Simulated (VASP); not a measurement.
Write the native input for VASP 6.6.1 that does the following.

```yaml
Task: single point
Functional: PBE
Potentials_or_basis: VASP PAW PBE potentials, release 64 (Zr_sv, Pb_d, C)
Cutoff: 600 eV
k_mesh: 4 × 4 × 4
Occupations: gaussian, width 0.2 eV
Spin: no spin polarisation
Dipole_correction: no
Further_INCAR_settings: ALGO = Normal; EDIFF = 1e-06; NBANDS = 49
```

The structure of Zr2Pb3C3 lies in POSCAR:

```
Zr2Pb3C3
1.0
   -2.7287040925      2.7287040925      5.8461179021
    2.7287040925     -2.7287040925      5.8461179021
    2.7287040925      2.7287040925     -5.8461179021
Zr Pb C
2 3 3
Direct
    0.5000000000      0.0000000000      0.5000000000
    0.0000000000      0.5000000000      0.5000000000
    0.7500000000      0.2500000000      0.5000000000
    0.2500000000      0.7500000000      0.5000000000
    0.0000000000      0.0000000000      0.0000000000
    0.6157156024      0.6157156024      0.0000000000
    0.3842843976      0.3842843976      0.0000000000
    0.5000000000      0.5000000000      0.0000000000
```

The cell was generated, and may not be a known phase.

These files were run (other wordings do the same):

INCAR

```
  ALGO = Normal
  EDIFF = 1E-6
  ENCUT = 600
  GGA = PE
  GGA_COMPAT = F
  ISIF = 2
  ISMEAR = 0
  LASPH = T
  LCHARG = T
  LELF = T
  LREAL = F
  LVHAR = T
  LWAVE = F
  NBANDS = 49
  NELM = 120
  PREC = Accurate
  SIGMA = 0.2
```

KPOINTS

```
k-points
0
Gamma
  4 4 4
```

Potentials or basis: VASP PAW PBE potentials, release 64 (Zr_sv, Pb_d, C).

Launch:

```sh
$ cat potpaw_PBE.64/Zr_sv/POTCAR potpaw_PBE.64/Pb_d/POTCAR potpaw_PBE.64/C/POTCAR > POTCAR
$ mpirun -np 1 vasp_std > vasp.out
```

It gave:

| Quantity | Value |
| --- | --- |
| Pressure | 0.2 GPa |
| Band gap on the k mesh | zero (bands 39 and 40 overlap by 0.30 eV) |

Caveat: spin-orbit coupling is left out, which moves the levels of the heavy elements.

It took 8 min on 1 thread of Intel Xeon 8259CL (shared host), peak memory 0.49 GiB.
